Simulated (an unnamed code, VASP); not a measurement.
# NiPt in VASP and in the unnamed code

Contents of INCAR:

```
SYSTEM = NiPt
PREC     = Accurate       ! precision mode
ENCUT    = 520            ! plane-wave cutoff, eV
EDIFF    = 1E-7           ! SCF threshold, eV
ISMEAR   = -1             ! smearing method
SIGMA    = 0.1            ! smearing width, eV
LREAL    = .FALSE.        ! projectors in reciprocal space
LASPH    = .TRUE.         ! aspherical terms in the spheres
NELM     = 150            ! most SCF steps
ALGO     = Normal         ! electronic algorithm
ISIF     = 2              ! what is computed and relaxed
LWAVE    = .FALSE.        ! write WAVECAR
LCHARG   = .FALSE.        ! write CHGCAR
MAGMOM   = 0 0 -0.7 0 0 -0.2 ! initial moments
LORBIT   = 11             ! projections on sites
LSORBIT  = .TRUE.         ! spin-orbit coupling
GGA_COMPAT= .FALSE.      
LORBMOM  = .TRUE.       
LMAXMIX  = 4              ! l up to which the mixer works
GGA      = CA             ! functional
NBANDS   = 32             ! bands
```

Contents of KPOINTS:

```
regular mesh
0
G
  9 9 9
  0 0 0
```

File POSCAR:

```
NiPt
1.0
    1.3535998424      0.7815012334      4.2296453483
   -1.3535998424      0.7815012334      4.2296453483
    0.0000000000     -1.5630024668      4.2296453483
Ni Pt
1 1
Direct
    0.0000000000      0.0000000000      0.0000000000
    0.5000000000      0.5000000000      0.5000000000
```

Input for the unnamed code:

```yaml
crystal:
  lattice:
    - [1.3535998424, 0.7815012334, 4.2296453483]
    - [-1.3535998424, 0.7815012334, 4.2296453483]
    - [0.0, -1.5630024668, 4.2296453483]
  atoms:
    - { symbol: Ni, position: [0.0, 0.0, 0.0], spin: 0.7, spin_axis: [0.0, 0.0, -1.0] }
    - { symbol: Pt, position: [0.5, 0.5, 0.5], spin: 0.2, spin_axis: [0.0, 0.0, -1.0] }
magnetization:
  noncollinear: true
  spin_orbit: true
kpoints:
  mp_grid: { grid: [9, 9, 9] }
scf:
  occupations: { method: fermi_dirac, width: 0.1 }
  convergence: { dr2_threshold: 1.0e-08 }
  max_iter: 60
  lower_state_search: "off"
hamiltonian:
  xc: lda
  pseudopotentials: { kind: all_electron, lapw: { basis_error: 0.00025 } }
output:
  eigenvalues: false
  hubbard: { sites: [{ species: Ni, l: d }, { species: Pt, l: d }] }
checkpoint:
  write: state
  compress: false
  write_every: 100000
  read: start
```

Alike in both runs: task single point; functional LDA; k mesh 9 × 9 × 9; occupations fermi-dirac, width 0.1 eV; non-collinear spin, spin-orbit coupling.

|  | VASP | unnamed code |
| --- | --- | --- |
| version | VASP 6.6.1 | unnamed code |
| potentials or method | VASP PAW LDA potentials, release 64 (Ni, Pt), cutoff 520 eV | all-electron LAPW |

|  | VASP | unnamed code | unnamed code less VASP |
| --- | --- | --- | --- |
| net moment per atom (μB) | 0.37 | 0.40 | +0.026 |

LDA's correlation is that of Perdew and Zunger in VASP and of Perdew and Wang (1992) in the unnamed code. The unnamed code ran all-electron here, and VASP with PAW potentials.

Run times:

- unnamed code: 224 s of wall time on 3 threads of an Arm Neoverse V2, started by `dft run input.yaml --threads 3 --pin off --max-ram 6144MiB --backend cpu --events-out ev --progress --plain --runs-dir out`.

Each time is that of a single run on a shared host, so it is rough. A time includes anything else that the run computed. The unnamed code was a development build.
